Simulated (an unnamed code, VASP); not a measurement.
**Two plane-wave programs on Se3O2**

```
CELL_PARAMETERS angstrom
3.23751 0.00000 0.00000
-1.61875 2.80376 0.00000
0.00000 0.00000 9.89022
ATOMIC_POSITIONS crystal
Se 0.00000 0.00000 0.00000
Se 0.33333 0.66667 0.59173
Se 0.66667 0.33333 0.40827
O 0.33333 0.66667 0.10421
O 0.66667 0.33333 0.89579
```

Alike in both runs: functional PBE; k mesh 12 × 12 × 4; occupations gaussian, width 0.1 eV; no spin polarisation.

The unnamed code relaxed the structure, and its values are those at the end. VASP's run is a single point on that final structure, the one shown.

```csv
,VASP,unnamed code
version,VASP 6.6.1,unnamed code
potentials or method,"VASP PAW PBE potentials, release 64 (Se, O)","scalar-relativistic, plane waves, PAW"
plane-wave cutoff (eV),520,420
valence electrons in the cell,30,60
```

|  | VASP | unnamed code | unnamed code less VASP |
| --- | --- | --- | --- |
| gap on the k mesh at the Fermi level (eV) | none | none | - |
| pressure (GPa) | 0.1 | 0.0 | -0.09 |
| rms of the force components (eV/Å) | 0.009 | 0.001 | -0.0082 |

A gap of «none» marks a metal or a gap that the smearing closes. VASP's potentials hold 30 valence electrons a cell and the unnamed code's 60, so a difference there can come from the potentials and not from the codes.

Run times:

- unnamed code: 136 s of wall time on 1 thread of an Intel Xeon 6975P-C (Granite Rapids), started by `dft run input.yaml --threads 1 --pin off --max-ram 2560MiB --backend cpu --events-out ev --progress --plain --runs-dir out`.

Each run was timed once on a shared host, so it is rough. The unnamed code's time covers its whole relaxation, of 14 steps. The unnamed code was a development build.
